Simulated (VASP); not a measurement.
Wanted: the native input for a VASP 6.6.1 run.

| Quantity | Value |
| --- | --- |
| Task | single point |
| Functional | PBE |
| Potentials or basis | VASP PAW PBE potentials, release 64 (Cs_sv, Zn, I) |
| Cutoff | 500 eV |
| k mesh | 4 × 4 × 4 |
| Occupations | fermi-dirac, width 0.02 eV |
| Spin | no spin polarisation |
| Dipole correction | no |
| Further INCAR settings | ALGO = Normal; EDIFF = 1e-06; NBANDS = 29 |

The structure of CsZnI3 lies in POSCAR:

```
CsZnI3
1.0
    5.7598136117      0.0000000000      0.0000000000
    0.0000000000      5.7598136117      0.0000000000
    0.0000000000      0.0000000000      5.7598136117
Cs Zn I
1 1 3
Direct
    0.0000000000      0.0000000000      0.0000000000
    0.5000000000      0.5000000000      0.5000000000
    0.5000000000      0.5000000000      0.0000000000
    0.5000000000      0.0000000000      0.5000000000
    0.0000000000      0.5000000000      0.5000000000
```

These files were run (other wordings do the same):

INCAR

```
ALGO = Normal
EDIFF = 1E-6
ENCUT = 500
GGA = PE
GGA_COMPAT = F
ISIF = 2
ISMEAR = -1
LASPH = T
LCHARG = T
LELF = T
LREAL = F
LVHAR = T
LWAVE = F
NBANDS = 29
NELM = 120
PREC = Accurate
SIGMA = 0.02
```

KPOINTS

```
k-points
0
Gamma
  4 4 4
```

Potentials or basis: VASP PAW PBE potentials, release 64 (Cs_sv, Zn, I).

The run is started by

```console
$ cat potpaw_PBE.64/Cs_sv/POTCAR potpaw_PBE.64/Zn/POTCAR potpaw_PBE.64/I/POTCAR > POTCAR
$ mpirun -np 1 vasp_std > vasp.out
```

It gave:

```json
{
  "Pressure": "0.7 GPa",
  "Band gap on the k mesh": "zero (bands 21 and 22 overlap by 0.41 eV)"
}
```

Caveat: semilocal functionals underestimate gaps, and a narrow one can read as zero; spin-orbit coupling is left out, which moves the levels of the heavy elements.

Run time: 53 s on 1 thread of Intel(R) Xeon(R) Processor (Emerald Rapids), on a shared host, peak memory 0.28 GiB.
